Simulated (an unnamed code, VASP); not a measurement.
**One calculation of MgSe, two programs**

```
CELL_PARAMETERS angstrom
4.49726 0.00000 0.00000
0.00000 4.49726 0.00000
0.00000 0.00000 6.36009
ATOMIC_POSITIONS crystal
Mg 0.00000 0.00000 0.00000
Mg 0.50000 0.50000 0.00000
Se 0.50000 0.00000 0.75000
Se 0.00000 0.50000 0.25000
```

Change from the starting cell: ordered vacancies on the cation sites of antifluorite (P4/nmm, No. 129).

Alike in both runs: task single point; functional PBE; k mesh 4 × 4 × 4; occupations gaussian, width 0.1 eV; no spin polarisation.

```csv
,VASP,unnamed code
version,VASP 6.6.1,unnamed code
potentials or method,"VASP PAW PBE potentials, release 64 (Mg, Se)","scalar-relativistic, plane waves, PAW"
plane-wave cutoff (eV),600,420
valence electrons in the cell,16,52
```

```tsv
	VASP	unnamed code	unnamed code less VASP
gap on the k mesh at the Fermi level (eV)	2.40	2.41	+0.010
least direct gap on the mesh (eV)	2.40	2.41	+0.010
pressure (GPa)	-3.8	-3.7	+0.06
traceless stress, the component that is largest in VASP (GPa)	-1.72	-1.76	-0.036
rms of the force components (eV/Å)	0.562	0.559	-0.0026
```

Atom by atom the forces differ by 0.003 eV/Å (rms over components). With one functional, cell and mesh, what is left measures potentials, basis and numerics. VASP's potentials hold 16 valence electrons a cell and the unnamed code's 52, so a difference there can come from the potentials and not from the codes.

Time and hardware:

- unnamed code: 3.4 s of wall time on 1 thread of an Intel Xeon at 2.7 GHz, started by `dft run input.yaml --threads 1 --pin off --max-ram 2560MiB --backend cpu --events-out ev --progress --plain --runs-dir out`.

Each run was timed once on a shared host, so it is rough. A run may also have computed things that aren't shown. The unnamed code was a development build. These times show the scale of the cost.
